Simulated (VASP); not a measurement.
# KScS2 in VASP: settings compared

KScS2 is run at these levels: PBE, PBEsol; tasks: molecular dynamics, single point.

All numbers are computed with VASP 6.6.1; they aren't measurements. Logs are shortened: lines on timing, memory, paths and dates and some standing lists are left out, and cuts for length are marked.

## (1) The cell of the first run

Symmetry: P4/mmm, No. 123, tetragonal system. The conventional cell has a = 4.035 Å, b = 4.035 Å, c = 5.465 Å, α = 90.00°, β = 90.00°, γ = 90.00°. K (site symmetry 4/mmm) has 6 S at 2.73 to 2.85 Å within 3.6 Å. Within 3.6 Å of S (site symmetry 4/mmm) lie 2 K at 2.73 Å and 4 Sc at 2.85 Å. Within 3.6 Å of S (site symmetry 4/mmm) lie 2 Sc at 2.73 Å and 4 K at 2.85 Å. Sc (site symmetry 4/mmm) has 6 S at 2.73 to 2.85 Å within 3.6 Å.

## (2) Molecular dynamics, PBE

INCAR reads:

```
PREC = Accurate
ENCUT = 520
EDIFF = 1E-5
ISMEAR = -1
SIGMA = 0.02
LREAL = Auto
LASPH = True
NELM = 100
ALGO = Normal
ISIF = 2
LWAVE = False
LCHARG = False
GGA = PE
IBRION = 0
NSW = 30
POTIM = 1.5
TEBEG = 100.0
TEEND = 100.0
ISYM = 0
NELMIN = 4
RANDOM_SEED = 3403 0 0
MDALGO = 2
SMASS = 0
```

KPOINTS reads:

```
Automatic mesh
0
Gamma
  2 2 2
```

POSCAR reads:

```
KScS2
1.0
    8.0705193283      0.0000000000      0.0000000000
    0.0000000000      8.0705193283      0.0000000000
    0.0000000000      0.0000000000      5.4654928633
K S Sc
4 8 4
Direct
    0.0000000000      0.0000000000      0.0000000000
    0.0000000000      0.5000000000      0.0000000000
    0.5000000000      0.0000000000      0.0000000000
    0.5000000000      0.5000000000      0.0000000000
    0.0000000000      0.0000000000      0.5000000000
    0.2500000000      0.2500000000      0.0000000000
    0.0000000000      0.5000000000      0.5000000000
    0.2500000000      0.7500000000      0.0000000000
    0.5000000000      0.0000000000      0.5000000000
    0.7500000000      0.2500000000      0.0000000000
    0.5000000000      0.5000000000      0.5000000000
    0.7500000000      0.7500000000      0.0000000000
    0.2500000000      0.2500000000      0.5000000000
    0.2500000000      0.7500000000      0.5000000000
    0.7500000000      0.2500000000      0.5000000000
    0.7500000000      0.7500000000      0.5000000000
```

Potentials or basis: VASP PAW PBE potentials, release 64 (K_sv, S, Sc_sv).

Run with:

```console
$ cat potpaw_PBE.64/K_sv/POTCAR potpaw_PBE.64/S/POTCAR potpaw_PBE.64/Sc_sv/POTCAR > POTCAR
$ mpirun -np 1 vasp_std > vasp.out
```

OUTCAR:

```text
PREC = Accurate
   ENCUT = 520
   EDIFF = 1E-5
   ISMEAR = -1
   LREAL = Auto
   LASPH = True
   NELM = 100
   ISIF = 2
   GGA = PE
   IBRION = 0
   NSW = 30
   POTIM = 1.5
   TEBEG = 100.0
   ISYM = 0
   NELMIN = 4

 ion  position               nearest neighbor table
   1  0.000  0.000  0.000-   5 2.73   5 2.73   8 2.85  10 2.85  12 2.85   6 2.85
   2  0.000  0.500  0.000-   7 2.73   7 2.73   8 2.85  10 2.85  12 2.85   6 2.85
   3  0.500  0.000  0.000-   9 2.73   9 2.73   6 2.85  10 2.85  12 2.85   8 2.85
   4  0.500  0.500  0.000-  11 2.73  11 2.73  10 2.85   6 2.85  12 2.85   8 2.85
   5  0.000  0.000  0.500-   1 2.73   1 2.73  14 2.85  15 2.85  16 2.85  13 2.85
   6  0.250  0.250  0.000-  13 2.73  13 2.73   3 2.85   4 2.85   1 2.85   2 2.85
[... 8 lines left out ...]
  15  0.750  0.250  0.500-  10 2.73  10 2.73   9 2.85   5 2.85  11 2.85   7 2.85
  16  0.750  0.750  0.500-  12 2.73  12 2.73   9 2.85  11 2.85   5 2.85   7 2.85

IMPORTANT INFORMATION: All symmetrisations will be switched off!
NOSYMM: (Re-)initialisation of all symmetry stuff for point group C_1.

----------------------------------------------------------------------------------------

                                     Primitive cell

  volume of cell :     355.9855

  direct lattice vectors                    reciprocal lattice vectors
     8.070519328  0.000000000  0.000000000     0.123907763  0.000000000  0.000000000
     0.000000000  8.070519328  0.000000000     0.000000000  0.123907763  0.000000000
     0.000000000  0.000000000  5.465492863     0.000000000  0.000000000  0.182966116

  length of vectors
     8.070519328  8.070519328  5.465492863     0.123907763  0.123907763  0.182966116

  position of ions in fractional coordinates (direct lattice)
     0.000000000  0.000000000  0.000000000
     0.000000000  0.500000000  0.000000000
     0.500000000  0.000000000  0.000000000
     0.500000000  0.500000000  0.000000000
     0.000000000  0.000000000  0.500000000
     0.250000000  0.250000000  0.000000000
[... 8 lines left out ...]
     0.750000000  0.250000000  0.500000000
     0.750000000  0.750000000  0.500000000

  ion indices of the primitive-cell ions
   primitive index   ion index
                 1           1
                 2           2
                 3           3
                 4           4
                 5           5
                 6           6
[... 8 lines left out ...]
                15          15
                16          16

----------------------------------------------------------------------------------------

 KPOINTS: Automatic mesh

Automatic generation of k-mesh.
 Grid dimensions read from file:
 generate k-points for:    2    2    2

 Generating k-lattice:

  Cartesian coordinates                     Fractional coordinates (reciprocal lattice)
     0.061953882  0.000000000  0.000000000     0.500000000  0.000000000  0.000000000
     0.000000000  0.061953882  0.000000000     0.000000000  0.500000000  0.000000000
     0.000000000  0.000000000  0.091483058     0.000000000  0.000000000  0.500000000

  Length of vectors
     0.061953882  0.061953882  0.091483058

  Shift w.r.t. Gamma in fractional coordinates (k-lattice)
     0.000000000  0.000000000  0.000000000

 Subroutine IBZKPT returns following result:
 ===========================================

 Found      8 irreducible k-points:

 Following reciprocal coordinates:
            Coordinates               Weight
  0.000000  0.000000  0.000000      1.000000
  0.500000  0.000000  0.000000      1.000000
  0.000000  0.500000  0.000000      1.000000
  0.500000  0.500000  0.000000      1.000000
  0.000000  0.000000  0.500000      1.000000
  0.500000  0.000000  0.500000      1.000000
  0.000000  0.500000  0.500000      1.000000
  0.500000  0.500000  0.500000      1.000000
   k-points           NKPTS =      8   k-points in BZ     NKDIM =      8   number of bands    NBANDS=     76
   number of dos      NEDOS =    301   number of ions     NIONS =     16
   total plane-waves  NPLWV = 151200
   dimension x,y,z NGX =    60 NGY =   60 NGZ =   42
   dimension x,y,z NGXF=   120 NGYF=  120 NGZF=   84
   ions per type =               4   8   4
   NGX,Y,Z   is equivalent  to a cutoff of  12.36, 12.36, 12.78 a.u.
   NGXF,Y,Z  is equivalent  to a cutoff of  24.72, 24.72, 25.55 a.u.
 SYSTEM =  unknown system
   PREC   = accura    normal or accurate (medium, high low for compatibility)
   ISTART =      0    job   : 0-new  1-cont  2-samecut
   ICHARG =      2    charge: 1-file 2-atom 10-const
   ISPIN  =      1    spin polarized calculation?
   LNONCOLLINEAR =      F non collinear calculations
   LSORBIT =      F    spin-orbit coupling
   LASPH  =      T    aspherical Exc in radial PAW
   ENCUT  =  520.0 eV  38.22 Ry    6.18 a.u.  15.01 15.01 10.16*2*pi/ulx,y,z
   NELM   =    100;   NELMIN=  4; NELMDL= -5     # of ELM steps
   EDIFF  = 0.1E-04   stopping-criterion for ELM
   LREAL  =      T    real-space projection
   EDIFFG = 0.1E-03   stopping-criterion for IOM
   NSW    =     30    number of steps for IOM
   IBRION =      0    ionic relax: 0-MD 1-quasi-New 2-CG
   NFREE  =      0    steps in history (QN), initial steepest desc. (CG)
   ISIF   =      2    stress and relaxation
   ISYM   =      0    0-nonsym 1-usesym 2-fastsym
   POTIM  = 1.5000    time-step for ionic-motion
   TEBEG  =  100.0;   TEEND  = 100.0 temperature during run
   PSTRESS=    0.0 pullay stress
   NELECT =     128.0000    total number of electrons
   NUPDOWN=      -1.0000    fix difference up-down
   EMIN   =  10.00;   EMAX   =-10.00  energy-range for DOS
   EFERMI =   0.00;   METHOD = LEGACY
   ISMEAR =    -1;   SIGMA  =   0.02  broadening in eV -4-tet -1-fermi 0-gaus
   EFERMI_NEDOS =   21; number of points for ismear=-14 and -15
   IALGO  =     38    algorithm
   IMIX   =      4    mixing-type and parameters
     AMIX     =   0.40;   BMIX     =  1.00
     AMIX_MAG =   1.60;   BMIX_MAG =  1.00
  volume/ion in A,a.u.               =      22.25       150.14
  Fermi-wavevector in a.u.,A,eV,Ry     =   1.164128  2.199883 18.438533  1.355194
  Thomas-Fermi vector in A             =   2.300670
   LORBIT       =      0    0 simple, 1 ext, 2 COOP (PROOUT), +10 PAW based schemes
   GGA     = PE    functional components
   LHFCALC =     F    Hartree Fock is set to
   AEXX    =    0.0000 exact exchange contribution
   IVDW    =     0    specifies the selected vdW correction
   LEPSILON=     F    determine dielectric tensor
   LRPA    =     F    only Hartree local field effects (RPA)
 molecular dynamics for ions
 non-spin polarized calculation
  energy-cutoff  :      520.00
  volume of cell :      355.99
 maximum number of plane-waves:      9668
   NGX = 31   NGY = 31   NGZ = 21

--------------------------------------- Ionic step        1  -------------------------------------------

 number of electron     128.0000010 magnetization

 Free energy of the ion-electron system (eV)
  ---------------------------------------------------
  ext. energy  EPLUGINS =         0.00000000
  ---------------------------------------------------
  free energy    TOTEN  =       -81.36748272 eV

  energy without entropy =      -81.35660410  energy(sigma->0) =      -81.36204341

------------------------ aborting loop because EDIFF is reached ----------------------------------------

  FORCE on cell =-STRESS in cart. coord.  units (eV):
  Direction    XX          YY          ZZ          XY          YZ          ZX
  --------------------------------------------------------------------------------------
  -------------------------------------------------------------------------------------
  Total        1.1176476      1.1174260      5.0456369      0.0000133     -0.0001227      0.0000389
  in kB        5.0301760      5.0291786     22.7088051      0.0000601     -0.0005522      0.0001749
  external PRESSURE =      10.9227199 kB  Pullay stress =       0.0000000 kB
[... 157 lines left out ...]
  ENERGY OF THE ELECTRON-ION-THERMOSTAT SYSTEM (eV)
  ---------------------------------------------------
% ion-electron   TOTEN  =       -81.366307  see above
  kinetic energy EKIN   =         0.192744
  kin. lattice  EKIN_LAT=         0.000000  (temperature   99.41 K)
  nose potential ES     =        -0.000007
  nose kinetic   EPS    =         0.000000
  ---------------------------------------------------
  total energy   ETOTAL =       -81.173571 eV

[... ionic steps 4 to 27 ...]

--------------------------------------- Ionic step       28  -------------------------------------------

 number of electron     127.9999997 magnetization

------------------------ aborting loop because EDIFF is reached ----------------------------------------

  FORCE on cell =-STRESS in cart. coord.  units (eV):
  Direction    XX          YY          ZZ          XY          YZ          ZX
  --------------------------------------------------------------------------------------
  -------------------------------------------------------------------------------------
  Total        2.0600854      2.0664231      7.3858800      0.2282784      0.0446465      0.1487611
  in kB        9.2717886      9.3003122     33.2414942      1.0274083      0.2009397      0.6695263
  external PRESSURE =      17.2711983 kB  Pullay stress =       0.0000000 kB
[... 97 lines left out ...]
  ENERGY OF THE ELECTRON-ION-THERMOSTAT SYSTEM (eV)
  ---------------------------------------------------
% ion-electron   TOTEN  =       -81.521392  see above
  kinetic energy EKIN   =         0.309891
  kin. lattice  EKIN_LAT=         0.000000  (temperature  159.83 K)
  nose potential ES     =         0.012436
  nose kinetic   EPS    =         0.025511
  ---------------------------------------------------
  total energy   ETOTAL =       -81.173554 eV

--------------------------------------- Ionic step       30  -------------------------------------------

 number of electron     127.9999998 magnetization

 Free energy of the ion-electron system (eV)
  ---------------------------------------------------
  ext. energy  EPLUGINS =         0.00000000
  ---------------------------------------------------
  free energy    TOTEN  =       -81.54467574 eV

  energy without entropy =      -81.54343737  energy(sigma->0) =      -81.54405656

 E-fermi :   2.9418     XC(G=0):  -9.4501

 val. band max:        2.8685419903   @ k =   0.0000   0.0000   0.0000
 cond. band min:       3.0157041084   @ k =   0.0000   0.0000   0.0000
 fundamental gap:      0.1471621180
 Fermi energy:         2.9418157608

 k-point     1 :       0.0000    0.0000    0.0000
  band No.  band energies     occupation
      1     -47.7944      2.00000
      2     -47.7326      2.00000
      3     -47.6403      2.00000
      4     -47.5196      2.00000
      5     -26.4138      2.00000
      6     -26.3982      2.00000
[... 670 lines left out ...]
  ENERGY OF THE ELECTRON-ION-THERMOSTAT SYSTEM (eV)
  ---------------------------------------------------
% ion-electron   TOTEN  =       -81.544676  see above
  kinetic energy EKIN   =         0.306030
  kin. lattice  EKIN_LAT=         0.000000  (temperature  157.84 K)
  nose potential ES     =         0.029481
  nose kinetic   EPS    =         0.035645
  ---------------------------------------------------
  total energy   ETOTAL =       -81.173519 eV
```

Wall time 2.3 h (1 thread of AMD EPYC, shared host); peak memory 0.67 GiB.

The path:
```
step  potential energy change (eV)  largest force (eV/Å)  pressure (GPa)  volume (Å³)  temperature (K)
   1                        0.0000                0.0003            1.09       355.99              100
   2                        0.0003                0.0356            1.09       355.99              100
   3                        0.0012                0.0703            1.09       355.99               99
   4                        0.0025                0.1045            1.11       355.99               99
   5                        0.0043                0.1408            1.09       355.99               98
   6                        0.0066                0.1744            1.13       355.99               97
   7                        0.0091                0.2059            1.11       355.99               96
   8                        0.0119                0.2370            1.12       355.99               95
   9                        0.0146                0.2698            1.13       355.99               93
  10                        0.0174                0.3030            1.14       355.99               93
  11                        0.0198                0.3388            1.15       355.99               92
  12                        0.0219                0.3751            1.16       355.99               92
  13                        0.0233                0.4121            1.18       355.99               92
  14                        0.0241                0.4502            1.19       355.99               93
  15                        0.0240                0.4884            1.22       355.99               95
  16                        0.0228                0.5272            1.23       355.99               97
  17                        0.0202                0.5660            1.25       355.99              100
  18                        0.0161                0.6049            1.28       355.99              104
  19                        0.0104                0.6436            1.30       355.99              108
  20                        0.0028                0.6800            1.33       355.99              114
  21                       -0.0069                0.7137            1.37       355.99              120
  22                       -0.0186                0.7441            1.40       355.99              127
  23                       -0.0325                0.7706            1.45       355.99              134
  24                       -0.0486                0.7905            1.49       355.99              141
  25                       -0.0668                0.8038            1.54       355.99              148
  26                       -0.0867                0.8071            1.60       355.99              153
  27                       -0.1082                0.8001            1.66       355.99              157
  28                       -0.1307                0.7812            1.73       355.99              160
  29                       -0.1539                0.7720            1.80       355.99              160
  30                       -0.1772                0.7755            1.88       355.99              158
```

Caveat: the k points lie up to 0.57 Å⁻¹ apart.

(Part 1 of 3 ends here.)
